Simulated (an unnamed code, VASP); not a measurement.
# Two plane-wave programs on Pt

INCAR

```
ALGO = Fast
EDIFF = 1E-6
ENCUT = 520
ISIF = 2
ISMEAR = 0
LASPH = T
LCHARG = F
LREAL = F
LWAVE = F
NBANDS = 17
NELM = 80
PREC = Accurate
SIGMA = 0.15
```

KPOINTS

```
k-points
0
Gamma
  21 21 10
```

The input POSCAR:

```
Pt
1.0
    2.7483013709      0.0000000000      0.0000000000
   -1.3741506854      2.3800988044      0.0000000000
    0.0000000000      0.0000000000      4.7455915265
Pt
2
Direct
    0.6666666667      0.3333333333      0.7500000000
    0.3333333333      0.6666666667      0.2500000000
```

Input for the unnamed code:

```yaml
crystal:
  lattice:
    - [2.7483013709, 0.0, 0.0]
    - [-1.3741506854, 2.3800988044, 0.0]
    - [0.0, 0.0, 4.7455915265]
  atoms:
    - { symbol: Pt, position: [0.6666666667, 0.3333333333, 0.75] }
    - { symbol: Pt, position: [0.3333333333, 0.6666666667, 0.25] }
basis:
  ecutwfc: 420
kpoints:
  mp_grid: { grid: [21, 21, 10] }
hamiltonian:
  xc: lda
  pseudopotentials: { kind: paw, paw: { folder: soft_1 } }
scf:
  occupations: { method: gaussian, width: 0.15 }
  lower_state_search: "off"
output:
  forces: true
  stress: true
  eigenvalues: true
```

Alike in both runs: task single point; functional LDA; k mesh 21 × 21 × 10; occupations gaussian, width 0.15 eV; no spin polarisation.

```csv
,VASP,unnamed code
version,VASP 6.6.1,unnamed code
potentials or method,"VASP PAW LDA potentials, release 64 (Pt), cutoff 520 eV","scalar-relativistic, plane waves, PAW"
valence electrons in the cell,20,36
```

|  | VASP | unnamed code | unnamed code less VASP |
| --- | --- | --- | --- |
| gap on the k mesh at the Fermi level (eV) | none | none | - |
| pressure (GPa) | -11.0 | -11.7 | -0.69 |
| traceless stress, the component that is largest in VASP (GPa) | 0.20 | 0.49 | +0.284 |

LDA's correlation is that of Perdew and Zunger in VASP and of Perdew and Wang (1992) in the unnamed code. A gap of «none» marks a metal or a gap that the smearing closes. VASP's potentials hold 20 valence electrons a cell and the unnamed code's 36, so a difference there can come from the potentials and not from the codes.

Neither program's run includes spin-orbit coupling.

How long it took:

- unnamed code: 2.1 s of wall time on 2 threads of an Intel Xeon 6975P-C (Granite Rapids), started by `dft run input.yaml --threads 2 --pin off --max-ram 4096MiB --backend cpu --events-out ev --progress --plain --runs-dir out`.

Each time is that of a single run on a host shared with other jobs, which can slow it. A time includes anything else that the run computed. The unnamed code was a development build.
